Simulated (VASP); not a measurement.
**TiSe2: relaxation of shape and atoms at fixed volume with r2SCAN+D3(BJ)**

TiSe2:

```
Ti Se
1.0
     3.56639    0.00000    0.00000
    -1.78320    3.08859    0.00000
     0.00000    0.00000    6.17198
Ti Se
1 2
Cartesian
  0.0000 0.0000 0.0000
  0.0000 2.0591 1.5312
  1.7832 1.0295 4.6407
```

- Program: VASP 6.6.1
- Task: relaxation of shape and atoms at fixed volume
- Functional: r2SCAN
- Dispersion: D3(BJ)
- Potentials or basis: VASP PAW PBE potentials, release 64 (Ti_sv, Se)
- Cutoff: 550 eV
- k mesh: 12 × 12 × 6
- Occupations: gaussian, width 0.05 eV
- Spin: no spin polarisation
- Dipole correction: no
- Further INCAR settings: ALGO = Normal; EDIFF = 1e-07; IBRION = 2; EDIFFG = -0.01; NSW = 60; ISIF = 4

```
Energy gained by relaxing    : 1.3 meV/atom
Ionic steps                  : 5
Pressure after relaxing      : -1.0 GPa
Largest force after relaxing : 0.004 eV/Å
Band gap on the k mesh       : zero (bands 12 and 13 overlap by 0.30 eV)
Dispersion energy per atom   : -0.191 eV
```

Forces in eV/Å, atoms in the order of the input:
```
Ti   0.000  0.000  0.000
Se   0.000  0.000 -0.004
Se   0.000  0.000  0.004
```

The path:
```tsv
step	energy change (eV)	largest force (eV/Å)	pressure (GPa)	volume (Å³)
1	0.0000	0.1883	-2.00	67.99
2	-0.0024	0.0794	-1.56	67.99
3	-0.0029	0.0086	-1.27	67.99
4	-0.0035	0.0064	-1.16	67.99
5	-0.0038	0.0045	-1.02	67.99
```

Final structure:
```
Ti Se
1.0
     3.55594    0.00000    0.00000
    -1.77797    3.07954    0.00000
     0.00000    0.00000    6.20832
Ti Se
1 2
Direct
  0.00000 0.00000 0.00000
  0.33333 0.66667 0.24489
  0.66667 0.33333 0.75511
```

Levels at points of the mesh, in eV from the Fermi level:
```
           k point  band 8  band 9  band 10  band 11  band 12  band 13  band 14  band 15  band 16
(0.00, 0.00, 0.00)   -2.67   -2.67    -0.26     0.23     0.23     0.43     0.43     0.76     3.37
(0.50, 0.00, 0.00)   -4.08   -2.94    -2.73    -2.65    -1.58     0.13     1.34     1.75     3.25
(0.00, 0.00, 0.50)   -2.63   -2.63    -2.54     0.09     0.09     0.42     0.42     1.27     3.58
(0.50, 0.00, 0.50)   -4.65   -2.94    -2.78    -1.57    -1.32    -0.07     1.33     1.72     3.15
```

It took 23 min on 1 thread of Intel(R) Xeon(R) 6975P-C (Granite Rapids), with other jobs on the host, peak memory 0.31 GiB.

Caveat: the PAW data sets were made with another functional, which shifts forces and pressure a little.
